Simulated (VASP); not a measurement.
Set up this calculation in VASP 6.6.1, as the native input.

```
Task                   : relaxation of the atoms
Functional             : r2SCAN
Potentials or basis    : VASP PAW PBE potentials, release 64 (K_sv, Mg, F)
Cutoff                 : 520 eV
k mesh                 : 8 × 8 × 8
Occupations            : fermi-dirac, width 0.02 eV
Spin                   : no spin polarisation
Dipole correction      : no
Further INCAR settings : ALGO = Normal; EDIFF = 1e-06; IBRION = 2; EDIFFG = -0.01; NSW = 50
```

Crystal: KMgF3.

```
K Mg F
1.0
     3.95693    0.00000    0.00000
     0.00000    3.95693    0.00000
     0.00000    0.00000    3.95693
K Mg F
1 1 3
Direct
  0.50000 0.50000 0.50000
  0.00000 0.00000 0.00000
  0.50000 0.00000 0.00000
  0.00000 0.50000 0.00000
  0.00000 0.00000 0.50000
```

These files were run (other wordings do the same):

POSCAR

```
KMgF3
1.0
    3.9569320300      0.0000000000      0.0000000000
    0.0000000000      3.9569320300      0.0000000000
    0.0000000000      0.0000000000      3.9569320300
K Mg F
1 1 3
Direct
    0.5000000000      0.5000000000      0.5000000000
    0.0000000000      0.0000000000      0.0000000000
    0.5000000000      0.0000000000      0.0000000000
    0.0000000000      0.5000000000      0.0000000000
    0.0000000000      0.0000000000      0.5000000000
```

INCAR.step1

```
PREC = Accurate
ENCUT = 520
ISMEAR = -1
SIGMA = 0.02
LREAL = False
LASPH = True
NELM = 80
GGA = PE
ALGO = Normal
EDIFF = 1E-4
LWAVE = True
LCHARG = False
```

INCAR.step2

```
PREC = Accurate
ENCUT = 520
EDIFF = 1E-6
ISMEAR = -1
SIGMA = 0.02
LREAL = False
LASPH = True
NELM = 80
ALGO = Normal
ISIF = 2
LWAVE = False
LCHARG = False
METAGGA = R2SCAN
LMIXTAU = True
IBRION = 2
NSW = 50
EDIFFG = -0.01
ISTART = 1
```

KPOINTS

```
regular mesh
0
Gamma
  8 8 8
```

Potentials or basis: VASP PAW PBE potentials, release 64 (K_sv, Mg, F).

Run with:

```sh
$ cat potpaw_PBE.64/K_sv/POTCAR potpaw_PBE.64/Mg/POTCAR potpaw_PBE.64/F/POTCAR > POTCAR
$ cp INCAR.step1 INCAR
$ mpirun -np 1 vasp_std > vasp.out
$ cp INCAR.step2 INCAR
$ mpirun -np 1 vasp_std > vasp.out
```

Results of the run:

- Pressure after relaxing: 0.9 GPa
- Band gap on the k mesh: 8.42 eV (least direct gap 8.74 eV)

Caveat: the relaxation stopped at its first step, so nothing moved; the PAW data sets were made with another functional, which shifts forces and pressure a little.

Run time: 4.5 min on 1 thread of Intel Xeon 8259CL, on a shared host, peak memory 0.2 GiB.
